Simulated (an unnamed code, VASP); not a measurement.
## ScRu3 in VASP and in the unnamed code

File INCAR:

```
SYSTEM = ScRu3
ALGO = Fast ; EDIFF = 1E-7
ENCUT = 520 ; GGA = PE
ISIF = 2 ; ISMEAR = 0
LASPH = .TRUE. ; LCHARG = .FALSE.
LREAL = .FALSE. ; LWAVE = .FALSE.
NBANDS = 63 ; NELM = 100
PREC = Accurate ; SIGMA = 0.1
```

File KPOINTS:

```
k-points
0
G
  6 6 6
  0 0 0
```

The input POSCAR:

```
ScRu3
1.0
    3.6867484300      2.1285451985      2.6427641674
   -3.6867484300      2.1285451985      2.6427641674
    0.0000000000     -4.2570903970      2.6427641674
Sc Ru
2 6
Direct
    0.8811430579      0.8811430579      0.8811430579
    0.5239202786      0.5239202786      0.5239202786
    0.3822722005      0.8034344786      0.0385313767
    0.0385313767      0.3822722005      0.8034344786
    0.5518192545      0.3076368645      0.0164270849
    0.0164270849      0.5518192545      0.3076368645
    0.3076368645      0.0164270849      0.5518192545
    0.8034344786      0.0385313767      0.3822722005
```

Input for the unnamed code:

```yaml
crystal:
  lattice:
    - [3.68674843, 2.1285451985, 2.6427641674]
    - [-3.68674843, 2.1285451985, 2.6427641674]
    - [0.0, -4.257090397, 2.6427641674]
  atoms:
    - { symbol: Sc, position: [0.8811430579, 0.8811430579, 0.8811430579] }
    - { symbol: Sc, position: [0.5239202786, 0.5239202786, 0.5239202786] }
    - { symbol: Ru, position: [0.3822722005, 0.8034344786, 0.0385313767] }
    - { symbol: Ru, position: [0.0385313767, 0.3822722005, 0.8034344786] }
    - { symbol: Ru, position: [0.5518192545, 0.3076368645, 0.0164270849] }
    - { symbol: Ru, position: [0.0164270849, 0.5518192545, 0.3076368645] }
    - { symbol: Ru, position: [0.3076368645, 0.0164270849, 0.5518192545] }
    - { symbol: Ru, position: [0.8034344786, 0.0385313767, 0.3822722005] }
basis:
  ecutwfc: 420
kpoints:
  mp_grid: { grid: [6, 6, 6] }
hamiltonian:
  xc: pbe
scf:
  occupations: { method: gaussian, width: 0.1 }
  lower_state_search: "off"
output:
  forces: true
  stress: true
  eigenvalues: true
```

Change from the starting cell: the structure that the rattled cell fell into.

Alike in both runs: task single point; functional PBE; k mesh 6 × 6 × 6; occupations gaussian, width 0.1 eV; no spin polarisation.

|  | VASP | unnamed code |
| --- | --- | --- |
| version | VASP 6.6.1 | unnamed code |
| potentials or method | VASP PAW PBE potentials, release 64 (Sc_sv, Ru_pv), cutoff 520 eV | scalar-relativistic, plane waves, PAW |
| valence electrons in the cell | 106 | 118 |

|  | VASP | unnamed code | unnamed code less VASP |
| --- | --- | --- | --- |
| gap on the k mesh at the Fermi level (eV) | none | none | - |
| pressure (GPa) | 0.3 | 0.1 | -0.19 |
| traceless stress, the component that is largest in VASP (GPa) | 1.40 | 1.45 | +0.046 |
| rms of the force components (eV/Å) | 0.148 | 0.149 | +0.0007 |

Atom by atom the forces differ by 0.005 eV/Å (rms over components). A gap of «none» marks a metal or a gap that the smearing closes. VASP's potentials hold 106 valence electrons a cell and the unnamed code's 118, so a difference there can come from the potentials and not from the codes.

Time and hardware:

- unnamed code: 34 s of wall time on 1 thread of an Arm Neoverse V1, started by `dft run input.yaml --threads 1 --pin off --max-ram 2560MiB --backend cpu --events-out ev --progress --plain --runs-dir out`.

Each run was timed once on a shared host, so it is rough. A time includes anything else that the run computed. The unnamed code was a development build.
